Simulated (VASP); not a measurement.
# Be (P6_3/mmc) in VASP: a series of runs, part 2 of 2

VASP 6.6.1. Earlier steps stand in the parts before.

## (3) Relaxation of cell and atoms, PBEsol, target pressure 94.7 GPa, at which the enthalpy is minimised

This run uses another cell than the first one, of 5.27 Å³/atom.

INCAR

```
SYSTEM = Be
  PREC = Accurate
  ENCUT = 600
  EDIFF = 1E-7
  ISMEAR = -1
  SIGMA = 0.1
  LREAL = .False.
  LASPH = .True.
  NELM = 60
  ALGO = Normal
  ISIF = 3
  LWAVE = .False.
  LCHARG = .False.
  GGA = PS
  IBRION = 2
  NSW = 80
  EDIFFG = -0.002
  PSTRESS = 947.0
```

KPOINTS

```
Automatic mesh
0
Gamma
  24 24 14
  0 0 0
```

POSCAR

```
Be
1.0
    1.9685479459      0.0000000000      0.0000000000
   -0.9842739729      1.7048125297      0.0000000000
    0.0000000000      0.0000000000      3.1389202996
Be
2
Direct
    0.3333333333      0.6666666667      0.2500000000
    0.6666666667      0.3333333333      0.7500000000
```

Potentials or basis: VASP PAW PBE potentials, release 64 (Be).

Run with:

```bash
> cat potpaw_PBE.64/Be/POTCAR > POTCAR
> mpirun -np 1 vasp_std > vasp.out
```

OUTCAR:

```text
SYSTEM = Be
   PREC = Accurate
   ENCUT = 600
   EDIFF = 1E-7
   ISMEAR = -1
   LREAL = .False.
   LASPH = .True.
   NELM = 60
   ISIF = 3
   GGA = PS
   IBRION = 2
   NSW = 80
   EDIFFG = -0.002
   PSTRESS = 947.0

 ion  position               nearest neighbor table
   1  0.333  0.667  0.250-   2 1.94   2 1.94   2 1.94   2 1.94   2 1.94   2 1.94
   2  0.667  0.333  0.750-   1 1.94   1 1.94   1 1.94   1 1.94   1 1.94   1 1.94

  LATTYP: Found a hexagonal cell.
 ALAT       =     1.9685479459
 C/A-ratio  =     1.5945358639

  Lattice vectors:

 A1 = (   1.9685479459,   0.0000000000,   0.0000000000)
 A2 = (  -0.9842739729,   1.7048125297,   0.0000000000)
 A3 = (   0.0000000000,   0.0000000000,   3.1389202996)

Analysis of symmetry for initial positions (statically):
=====================================================================
 Subroutine PRICEL returns:
 Original cell was already a primitive cell.

 Routine SETGRP: Setting up the symmetry group for a
 hexagonal supercell.

 Subroutine GETGRP returns: Found 24 space group operations
 (whereof 12 operations were pure point group operations)
 out of a pool of 24 trial point group operations.

The static configuration has the point symmetry D_3d.
 The point group associated with its full space group is D_6h.

Analysis of symmetry for dynamics (positions and initial velocities):
=====================================================================
 Subroutine PRICEL returns:
 Original cell was already a primitive cell.

 Routine SETGRP: Setting up the symmetry group for a
 hexagonal supercell.

 Subroutine GETGRP returns: Found 24 space group operations
 (whereof 12 operations were pure point group operations)
 out of a pool of 24 trial point group operations.

The dynamic configuration has the point symmetry D_3d.
 The point group associated with its full space group is D_6h.

 Subroutine INISYM returns: Found 24 space group operations
[... 125 lines left out ...]
   IVDW    =     0    specifies the selected vdW correction
   LEPSILON=     F    determine dielectric tensor
   LRPA    =     F    only Hartree local field effects (RPA)
 conjugate gradient relaxation of ions
 non-spin polarized calculation
  energy-cutoff  :      600.00
  volume of cell :       10.53
 maximum number of plane-waves:       364
 NGX is ok and might be reduce to    16

--------------------------------------- Ionic step        1  -------------------------------------------

 number of electron       4.0000000 magnetization

 Free energy of the ion-electron system (eV)
  ---------------------------------------------------
  ext. energy  EPLUGINS =         0.00000000
  ---------------------------------------------------
  free energy    TOTEN  =        -6.83869989 eV

  energy without entropy =       -6.83402864  energy(sigma->0) =       -6.83636426

------------------------ aborting loop because EDIFF is reached ----------------------------------------

  FORCE on cell =-STRESS in cart. coord.  units (eV):
  Direction    XX          YY          ZZ          XY          YZ          ZX
  --------------------------------------------------------------------------------------
  -------------------------------------------------------------------------------------
  Total        6.2492141      6.2492141      6.4015874      0.0000000      0.0000000      0.0000000
  in kB      950.4583169    950.4583168    973.6331395      0.0000000      0.0000000      0.0000000
  external PRESSURE =      11.1832577 kB  Pullay stress =     947.0000000 kB
[... 177 lines left out ...]
--------------------------------------- Ionic step        6  -------------------------------------------

 number of electron       4.0000000 magnetization

 Free energy of the ion-electron system (eV)
  ---------------------------------------------------
  ext. energy  EPLUGINS =         0.00000000
  ---------------------------------------------------
  free energy    TOTEN  =        -6.85600251 eV

  energy without entropy =       -6.85130725  energy(sigma->0) =       -6.85365488

 E-fermi :  10.7890     XC(G=0): -12.0147

 val. band max:       10.7853378389   @ k =   0.3333   0.0417   0.0000
 cond. band min:      10.8039127938   @ k =   0.2500   0.2083   0.0714
 fundamental gap:      0.0185749548
 Fermi energy:        10.7889788141

 k-point     1 :       0.0000    0.0000    0.0000
  band No.  band energies     occupation
      1      -2.7498      2.00000
      2       4.4762      2.00000
      3      13.3964      0.00000
      4      33.0530      0.00000
      5      33.0530      0.00000
      6      36.6962      0.00000
[... 199 lines left out ...]
 k-point    24 :       0.4583    0.0417    0.0000
  band No.  band energies     occupation
      1       4.0678      2.00000
      2       7.5506      2.00000
      3      15.2817      0.00000
      4      19.2070      0.00000
      5      20.4997      0.00000
      6      22.1483      0.00000

 [... further k-points ...]

------------------------ aborting loop because EDIFF is reached ----------------------------------------

  FORCE on cell =-STRESS in cart. coord.  units (eV):
  Direction    XX          YY          ZZ          XY          YZ          ZX
  --------------------------------------------------------------------------------------
  -------------------------------------------------------------------------------------
  Total        6.2431248      6.2431248      6.2413171      0.0000000      0.0000000      0.0000000
  in kB      946.9374189    946.9374189    946.6632363      0.0000000      0.0000000      0.0000000
  external PRESSURE =      -0.1539753 kB  Pullay stress =     947.0000000 kB
[... 21 lines left out ...]
  energy  without entropy=       -6.8513072463  energy(sigma->0) =       -6.85365488

  enthalpy is  TOTEN    =        -0.6124651448 eV   P V=        6.2435373628

 reached required accuracy - stopping structural energy minimisation
```

CONTCAR:

```text
Be
   1.00000000000000
     1.9684579536009723    0.0000000000127730    0.0000000000000000
    -0.9842289767394267    1.7047345940689564   -0.0000000000000000
     0.0000000000000000    0.0000000000000000    3.1478092073491282
  Be
     2
Direct
     0.3333333332999970    0.6666666667000030    0.2500000000000000
     0.6666666667000030    0.3333333332999970    0.7500000000000000

  0.00000000E+00  0.00000000E+00  0.00000000E+00
  0.00000000E+00  0.00000000E+00  0.00000000E+00
```

It took 81 s on 1 thread of Oxide Virtual Turin-like, shared host; peak memory 0.11 GiB.

What came out:

```
Free energy                                                : -6.8560 eV
Relaxed volume                                             : 5.28 Å³/atom
Relaxed cell                                               : a = 1.968 Å, b = 1.968 Å, c = 3.148 Å, α = 90.00°, β = 90.00°, γ = 120.00°
Space group after relaxing (to 0.1 Å)                      : P6_3/mmc (No. 194)
Energy change on relaxing (the run minimises the enthalpy) : -8.7 meV/atom
Ionic steps                                                : 6
Pressure after relaxing                                    : 94.7 GPa
Band gap on the k mesh                                     : zero (bands 2 and 3 overlap by 2.57 eV)
```

The path:
| step | energy change (eV) | largest force (eV/Å) | pressure (GPa) | volume (Å³) |
| --- | --- | --- | --- | --- |
| 1 | 0.0000 | 0.0000 | 95.82 | 10.53 |
| 2 | -0.0333 | 0.0000 | 93.66 | 10.59 |
| 3 | -0.0204 | 0.0000 | 94.50 | 10.57 |
| 4 | -0.0208 | 0.0000 | 94.48 | 10.57 |
| 5 | -0.0161 | 0.0000 | 94.76 | 10.56 |
| 6 | -0.0173 | 0.0000 | 94.68 | 10.56 |

Final structure:
```
CELL_PARAMETERS angstrom
1.96846 0.00000 0.00000
-0.98423 1.70473 0.00000
0.00000 0.00000 3.14781
ATOMIC_POSITIONS crystal
Be 0.33333 0.66667 0.25000
Be 0.66667 0.33333 0.75000
```

Caveat: the cell is relaxed towards a set pressure, so the run minimises the enthalpy, not the energy; the PAW data sets were made with another functional, which shifts forces and pressure a little.

## (4) Relaxation of cell and atoms, PBEsol, target pressure 47.9 GPa, at which the enthalpy is minimised

This run uses another cell than the first one, of 6.08 Å³/atom.

INCAR

```
SYSTEM = Be
  ALGO = Normal
  EDIFF = 1E-6
  EDIFFG = -0.002
  ENCUT = 600
  GGA = PS
  IBRION = 2
  ISIF = 3
  ISMEAR = -1
  LASPH = .TRUE.
  LCHARG = .FALSE.
  LREAL = .FALSE.
  LWAVE = .FALSE.
  NELM = 60
  NSW = 80
  PREC = Accurate
  PSTRESS = 479.0
  SIGMA = 0.1
```

KPOINTS

```
k-points
0
G
  24 24 12
  0 0 0
```

POSCAR

```
Be
1.0
    2.0665432161      0.0000000000      0.0000000000
   -1.0332716081      1.7896789232      0.0000000000
    0.0000000000      0.0000000000      3.2860569141
Be
2
Direct
    0.3333333333      0.6666666667      0.2500000000
    0.6666666667      0.3333333333      0.7500000000
```

Run with:

```bash
> cat potpaw_PBE.64/Be/POTCAR > POTCAR
> mpirun -np 1 vasp_std > vasp.out
```

Run time: 67 s. Hardware: 1 thread of Oxide Virtual Turin-like, shared host; peak memory 0.12 GiB.

The run converged. Its results:

```
Free energy                                                : -7.5580 eV
Relaxed volume                                             : 6.09 Å³/atom
Relaxed cell                                               : a = 2.068 Å, b = 2.068 Å, c = 3.291 Å, α = 90.00°, β = 90.00°, γ = 120.00°
Space group after relaxing (to 0.1 Å)                      : P6_3/mmc (No. 194)
Energy change on relaxing (the run minimises the enthalpy) : -5.3 meV/atom
Ionic steps                                                : 3
Pressure after relaxing                                    : 47.9 GPa
Band gap on the k mesh                                     : zero (bands 2 and 3 overlap by 2.36 eV)
```

Step by step:
| step | energy change (eV) | largest force (eV/Å) | pressure (GPa) | volume (Å³) |
| --- | --- | --- | --- | --- |
| 1 | 0.0000 | 0.0000 | 48.67 | 12.15 |
| 2 | -0.0155 | 0.0000 | 47.52 | 12.20 |
| 3 | -0.0106 | 0.0000 | 47.89 | 12.19 |

Final structure:
```cif
data_structure
_symmetry_space_group_name_H-M 'P 1'
_symmetry_Int_Tables_number 1
_cell_length_a 2.0681
_cell_length_b 2.0681
_cell_length_c 3.2906
_cell_angle_alpha 90.000
_cell_angle_beta 90.000
_cell_angle_gamma 120.000
_cell_volume 12.19
loop_
_atom_site_label
_atom_site_type_symbol
_atom_site_fract_x
_atom_site_fract_y
_atom_site_fract_z
_atom_site_occupancy
Be1 Be 0.33333 0.66667 0.25000 1
Be2 Be 0.66667 0.33333 0.75000 1
```

Levels at points of the mesh, in eV from the Fermi level:
```
           k point  band 1  band 2  band 3  band 4  band 5
(0.00, 0.00, 0.00)  -12.76   -5.59    1.99   19.84   19.84
(0.50, 0.00, 0.00)   -6.02   -3.32    4.29    7.46    8.59
(0.00, 0.00, 0.50)  -10.46  -10.46   12.73   12.73   21.85
(0.50, 0.00, 0.50)   -4.46   -4.46    2.57    2.57   14.73
```

Caveat: the cell is relaxed towards a set pressure, so the run minimises the enthalpy, not the energy; the PAW data sets were made with another functional, which shifts forces and pressure a little.

## (5) The runs side by side

```csv
task,cell,k mesh,cutoff (eV),gap on the mesh (eV),pressure (GPa)
single point,"a = 2.152, b = 2.152, c = 3.409 Å, angles 90.0, 90.0, 120.0°, 2 atoms",24 × 24 × 12,520,none,21.7
relaxation of cell and atoms,"relaxed to 94.7 GPa from a = 1.969, b = 1.969, c = 3.139 Å, angles 90.0, 90.0, 120.0°, 2 atoms",24 × 24 × 14,600,none,94.7
relaxation of cell and atoms,"relaxed to 47.9 GPa from a = 2.067, b = 2.067, c = 3.286 Å, angles 90.0, 90.0, 120.0°, 2 atoms",24 × 24 × 12,600,none,47.9
```

Alike in all rows: level PBEsol; potentials or basis VASP PAW PBE potentials, release 64 (Be); no spin polarisation; smearing fermi-dirac 0.1 eV.

Caveats: the PAW data sets were made with another functional, which shifts forces and pressure a little; the cell is relaxed towards a set pressure, so the run minimises the enthalpy, not the energy (at least some runs); the cell stands under pressure (at least some runs).

Total energies depend on the potentials used, so only differences within one code and one set of settings carry meaning.

The gap in the log of VASP goes by the Fermi energy; the results here count the filled bands.